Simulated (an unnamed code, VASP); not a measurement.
# One calculation of ZrAl3Si3, two programs

```
Zr Al Si
1.0
     4.81904    0.00000    0.00000
     0.00000    4.81904    0.00000
     0.00000    0.00000    4.81904
Zr Al Si
1 3 3
Direct
  0.00000 0.00000 0.00000
  0.00000 0.50000 0.50000
  0.50000 0.00000 0.50000
  0.50000 0.50000 0.00000
  0.50000 0.00000 0.00000
  0.00000 0.50000 0.00000
  0.00000 0.00000 0.50000
```

Alike in both runs: task relaxation of cell and atoms; functional PBE; k mesh 4 × 4 × 4; occupations gaussian, width 0.1 eV; no spin polarisation.

```csv
,VASP,unnamed code
version,VASP 6.6.1,unnamed code
potentials or method,"VASP PAW PBE potentials, release 64 (Zr_sv, Al, Si), cutoff 500 eV","scalar-relativistic, plane waves, PAW"
valence electrons in the cell,33,33
```

```csv
,VASP,unnamed code,unnamed code less VASP
"gap on the k mesh at the Fermi level, each at its own relaxed structure (eV)",none,none,-
relaxed volume (Å³/atom),20.76,20.76,+0.004
relaxed length of the cell vector where the two differ most in proportion (Å),5.257,5.257,+0.0003
```

A gap of «none» marks a metal or a gap that the smearing closes.

Noted on VASP's run: the volume moved by over 15 %.

How long it took:

- unnamed code: 17 s of wall time on 1 thread of an Arm Neoverse V1, started by `dft run input.yaml --threads 1 --pin off --max-ram 2560MiB --backend cpu --events-out ev --progress --plain --runs-dir out`.

Each run was timed once on a host shared with other jobs, which can slow it. The unnamed code's time covers its whole relaxation, of 7 steps. The unnamed code was a development build.
